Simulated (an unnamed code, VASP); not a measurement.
# One calculation of Mo, two programs

INCAR

```
PREC = Accurate ; ENCUT = 520
EDIFF = 1E-6 ; ISMEAR = 0
SIGMA = 0.1 ; LREAL = Auto
LASPH = True ; NELM = 100
ALGO = Normal ; ISIF = 2
LWAVE = False ; LCHARG = False
GGA = PE ; NBANDS = 246
LUSENCCL = False
```

The input KPOINTS:

```
Automatic mesh
0
Gamma
  6 6 6
```

POSCAR

```
Mo
1.0
    6.3212044168      0.0000000000     -6.3212044168
    6.3212044168     -6.3212044168      0.0000000000
    0.0000000000     -6.3212044168     -6.3212044168
Mo
32
Direct
    0.8750000000      0.8750000000      0.8750000000
    0.8750000000      0.3750000000      0.8750000000
    0.3750000000      0.8750000000      0.8750000000
    0.7500000000      0.7500000000      0.7500000000
    0.3750000000      0.3750000000      0.8750000000
    0.7500000000      0.2500000000      0.7500000000
    0.2500000000      0.7500000000      0.7500000000
    0.6250000000      0.6250000000      0.6250000000
    0.8750000000      0.8750000000      0.3750000000
    0.2500000000      0.2500000000      0.7500000000
    0.6250000000      0.1250000000      0.6250000000
    0.1250000000      0.6250000000      0.6250000000
    0.5000000000      0.5000000000      0.5000000000
    0.8750000000      0.3750000000      0.3750000000
    0.3750000000      0.8750000000      0.3750000000
    0.7500000000      0.7500000000      0.2500000000
    0.1250000000      0.1250000000      0.6250000000
    0.5000000000      0.0000000000      0.5000000000
    0.0000000000      0.5000000000      0.5000000000
    0.3750000000      0.3750000000      0.3750000000
    0.7500000000      0.2500000000      0.2500000000
    0.2500000000      0.7500000000      0.2500000000
    0.6250000000      0.6250000000      0.1250000000
    0.0000000000      1.0000000000      0.5000000000
    0.2500000000      0.2500000000      0.2500000000
    0.6250000000      0.1250000000      0.1250000000
    0.1250000000      0.6250000000      0.1250000000
    0.5000000000      0.5000000000      0.0000000000
    0.1250000000      0.1250000000      0.1250000000
    0.5000000000      0.0000000000      0.0000000000
    0.0000000000      0.5000000000      0.0000000000
    0.0000000000      0.0000000000      0.0000000000
```

Input for the unnamed code:

```yaml
crystal:
  lattice:
    - [6.3212044168, 0.0, -6.3212044168]
    - [6.3212044168, -6.3212044168, 0.0]
    - [0.0, -6.3212044168, -6.3212044168]
  atoms:
    - { symbol: Mo, position: [0.875, 0.875, 0.875] }
    - { symbol: Mo, position: [0.875, 0.375, 0.875] }
    - { symbol: Mo, position: [0.375, 0.875, 0.875] }
    - { symbol: Mo, position: [0.75, 0.75, 0.75] }
    - { symbol: Mo, position: [0.375, 0.375, 0.875] }
    - { symbol: Mo, position: [0.75, 0.25, 0.75] }
    - { symbol: Mo, position: [0.25, 0.75, 0.75] }
    - { symbol: Mo, position: [0.625, 0.625, 0.625] }
    - { symbol: Mo, position: [0.875, 0.875, 0.375] }
    - { symbol: Mo, position: [0.25, 0.25, 0.75] }
    - { symbol: Mo, position: [0.625, 0.125, 0.625] }
    - { symbol: Mo, position: [0.125, 0.625, 0.625] }
    - { symbol: Mo, position: [0.5, 0.5, 0.5] }
    - { symbol: Mo, position: [0.875, 0.375, 0.375] }
    - { symbol: Mo, position: [0.375, 0.875, 0.375] }
    - { symbol: Mo, position: [0.75, 0.75, 0.25] }
    - { symbol: Mo, position: [0.125, 0.125, 0.625] }
    - { symbol: Mo, position: [0.5, 0.0, 0.5] }
    - { symbol: Mo, position: [0.0, 0.5, 0.5] }
    - { symbol: Mo, position: [0.375, 0.375, 0.375] }
    - { symbol: Mo, position: [0.75, 0.25, 0.25] }
    - { symbol: Mo, position: [0.25, 0.75, 0.25] }
    - { symbol: Mo, position: [0.625, 0.625, 0.125] }
    - { symbol: Mo, position: [0.0, 1.0, 0.5] }
    - { symbol: Mo, position: [0.25, 0.25, 0.25] }
    - { symbol: Mo, position: [0.625, 0.125, 0.125] }
    - { symbol: Mo, position: [0.125, 0.625, 0.125] }
    - { symbol: Mo, position: [0.5, 0.5, 0.0] }
    - { symbol: Mo, position: [0.125, 0.125, 0.125] }
    - { symbol: Mo, position: [0.5, 0.0, 0.0] }
    - { symbol: Mo, position: [0.0, 0.5, 0.0] }
    - { symbol: Mo, position: [0.0, 0.0, 0.0] }
basis:
  ecutwfc: 420
  xc_grid: 2
kpoints:
  mp_grid: { grid: [6, 6, 6], shift: [0.0, 0.0, 0.0] }
hamiltonian:
  xc: pbe
scf:
  occupations: { method: gaussian, width: 0.1 }
output:
  forces: true
  stress: true
  eigenvalues: true
```

Alike in both runs: task single point; functional PBE; k mesh 6 × 6 × 6; occupations gaussian, width 0.1 eV; no spin polarisation.

|  | VASP | unnamed code |
| --- | --- | --- |
| version | VASP 6.6.1 | unnamed code |
| potentials or method | VASP PAW PBE potentials, release 64 (Mo_sv) | scalar-relativistic, plane waves, PAW |
| plane-wave cutoff (eV) | 520 | 420 |
| valence electrons in the cell | 448 | 448 |

VASP gave:

```
gap on the k mesh at the Fermi level (eV) : none
pressure (GPa)                            : 0.6
```

Task: Estimate the unnamed code's values.

Result: gap on the k mesh at the Fermi level (eV): none; pressure (GPa): 0.1.

A gap of «none» marks a metal or a gap that the smearing closes.

Run times:

- unnamed code: 33 s of wall time on 4 threads of an AMD EPYC 7R43 (Zen 3), started by `dft run input.yaml --threads 4 --pin off --max-ram 8192MiB --backend cpu --events-out ev --progress --plain --runs-dir out`.

Each time is that of a single run on a shared host, so it is rough. A time includes anything else that the run computed. The unnamed code was a development build. These times show the scale of the cost.
